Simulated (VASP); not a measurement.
# Hf7GeO15 (a cell with a defect): single point with PBE

Hf7GeO15 (a cell with a defect):

```
Hf Ge O
1.0
     0.00000    5.06970    5.10173
     5.29432    0.00000    5.10173
     5.29432    5.06970    0.00000
Hf Ge O
7 1 15
Direct
  0.21697 0.01865 0.01542
  0.23791 0.49186 0.00078
  0.73281 0.01577 0.49827
  0.23131 0.00910 0.49776
  0.71980 0.50850 0.99409
  0.24020 0.51293 0.46151
  0.73759 0.01005 0.98072
  0.68500 0.48563 0.59208
  0.02208 0.36365 0.03916
  0.60157 0.78678 0.42315
  0.38832 0.48044 0.67008
  0.88174 0.03170 0.14904
  0.18040 0.34214 0.34317
  0.68806 0.83538 0.85954
  0.33703 0.67119 0.11256
  0.82968 0.18497 0.61296
  0.09153 0.85632 0.43526
  0.59021 0.36801 0.91854
  0.39123 0.06592 0.13061
  0.89720 0.52213 0.65053
  0.35087 0.07724 0.67598
  0.07842 0.82172 0.85338
  0.59331 0.33911 0.33629
```

```yaml
Program: VASP 6.6.1
Task: single point
Functional: PBE
Potentials_or_basis: VASP PAW PBE potentials, release 64 (Hf_pv, Ge_d, O)
Cutoff: 520 eV
k_mesh: 1 × 1 × 1
Occupations: fermi-dirac, width 0.01 eV
Spin: no spin polarisation
```

```yaml
Largest_force: 0.504 eV/Å
```

Forces in eV/Å, atoms in the order of the input:
```
Hf   0.023  0.035 -0.045
Hf  -0.053 -0.002 -0.017
Hf  -0.013  0.001  0.080
Hf  -0.075 -0.009  0.036
Hf  -0.051 -0.019 -0.041
Hf  -0.128 -0.010  0.001
Hf  -0.033 -0.184  0.176
Ge   0.028  0.001 -0.039
O    0.013  0.000  0.032
O    0.502 -0.005  0.043
O    0.047 -0.092 -0.092
O   -0.068 -0.076 -0.002
O   -0.112  0.039  0.036
O   -0.090  0.044  0.010
O    0.058  0.026  0.010
O   -0.005  0.093 -0.118
O    0.018 -0.064 -0.021
O    0.108  0.015 -0.040
O   -0.129 -0.002 -0.006
O   -0.043  0.211  0.033
O    0.066 -0.018 -0.021
O   -0.024  0.028 -0.006
O   -0.040 -0.010 -0.012
```

Levels at points of the mesh, in eV from the Fermi level:
```csv
k point,band 84,band 85,band 86,band 87,band 88,band 89
"(0.00, 0.00, 0.00)",-0.77,-0.47,-0.33,2.63,3.85,4.12
```

It took 42 s on 1 thread of Intel(R) Xeon(R) 6975P-C (Granite Rapids), with other jobs on the host, peak memory 0.41 GiB.

Caveat: the k points lie up to 1.06 Å⁻¹ apart; the cell carries a net charge on a neutralising background, which shifts energy and pressure; the cell is charged against a uniform background, so pressure and absolute levels hang on convention; spin-orbit coupling is left out, which moves the levels of the heavy elements.
